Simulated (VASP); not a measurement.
Wanted: the native input for a VASP 6.6.1 run.

| Item | Value |
| --- | --- |
| Task | single point |
| Functional | LDA |
| Potentials or basis | VASP PAW LDA potentials, release 64 (Al, N) |
| Cutoff | 600 eV |
| k mesh | 12 × 12 × 12 |
| Occupations | fermi-dirac, width 0.01 eV |
| Spin | no spin polarisation |
| Dipole correction | no |
| Further INCAR settings | ALGO = Normal; EDIFF = 1e-06; NBANDS = 11 |

The structure of AlN lies in POSCAR:

```
AlN
1.0
    0.0000000000      1.9780000000      1.9384400000
    1.9780000000      0.0000000000      1.9384400000
    1.9780000000      1.9780000000      0.0000000000
Al N
1 1
Direct
    0.0000000000      0.0000000000      0.0000000000
    0.5000000000      0.5000000000      0.5000000000
```

This cell differs from its parent crystal: zz strain of -2 %.

The input as run:

INCAR

```
SYSTEM = AlN
  PREC = Accurate
  ENCUT = 600
  EDIFF = 1E-6
  ISMEAR = -1
  SIGMA = 0.01
  LREAL = .FALSE.
  LASPH = .TRUE.
  NELM = 120
  ALGO = Normal
  ISIF = 2
  LWAVE = .FALSE.
  LCHARG = .FALSE.
  GGA = CA
  NBANDS = 11
  GGA_COMPAT = .FALSE.
```

KPOINTS

```
Automatic mesh
0
G
  12 12 12
  0 0 0
```

Potentials or basis: VASP PAW LDA potentials, release 64 (Al, N).

The run is started by

```sh
$ cat potpaw_LDA.64/Al/POTCAR potpaw_LDA.64/N/POTCAR > POTCAR
$ mpirun -np 1 vasp_std > vasp.out
```

It gave:

The pressure is 20.3 GPa and the band gap on the k mesh is 4.84 eV (least direct gap 7.01 eV).

Caveat: the cell differs from its parent crystal (zz strain of -2 %); the stress differs along the axes, from 17 to 26 GPa.

It took 34 s on 1 thread of Intel Xeon 8259CL (shared host), peak memory 0.15 GiB.
